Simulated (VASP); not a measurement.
# Mg2Si: single point with PBE-based screened hybrid with 30 % exact exchange

Crystal: Mg2Si.

```
CELL_PARAMETERS angstrom
0.00000 3.16897 3.16897
3.16897 0.00000 3.16897
3.16897 3.16897 0.00000
ATOMIC_POSITIONS crystal
Mg 0.25000 0.25000 0.25000
Mg 0.75000 0.75000 0.75000
Si 0.00000 0.00000 0.00000
```

```yaml
Program: VASP 6.6.1
Task: single point
Functional: PBE-based screened hybrid with 30 % exact exchange
Potentials_or_basis: VASP PAW PBE potentials, release 64 (Mg, Si)
Cutoff: 520 eV
k_mesh: 4 × 4 × 4
Occupations: gaussian, width 0.01 eV
Spin: no spin polarisation
```

| Property | Result |
| --- | --- |
| Pressure | 0.1 GPa |
| Band gap on the k mesh | 0.33 eV (least direct gap 2.23 eV) |

Levels at points of the mesh, in eV from the valence-band top:
```csv
k point,band 1,band 2,band 3,band 4,band 5,band 6,band 7,band 8,band 9
"(0.00, 0.00, 0.00)",-9.91,0.00,0.00,0.00,2.23,2.82,2.82,2.82,6.02
"(0.50, 0.00, 0.00)",-8.35,-5.07,-0.75,-0.75,1.52,2.79,2.79,5.34,8.50
"(0.50, 0.50, 0.00)",-7.75,-4.73,-2.08,-2.08,0.33,0.57,8.48,8.48,8.98
```

Wall time 5.2 min on 1 thread of Intel Xeon 8259CL, on a shared host, peak memory 0.31 GiB.

Caveat: the k points lie up to 0.43 Å⁻¹ apart; the PAW data sets were made with another functional, which shifts forces and pressure a little. A k mesh can miss the band edges.
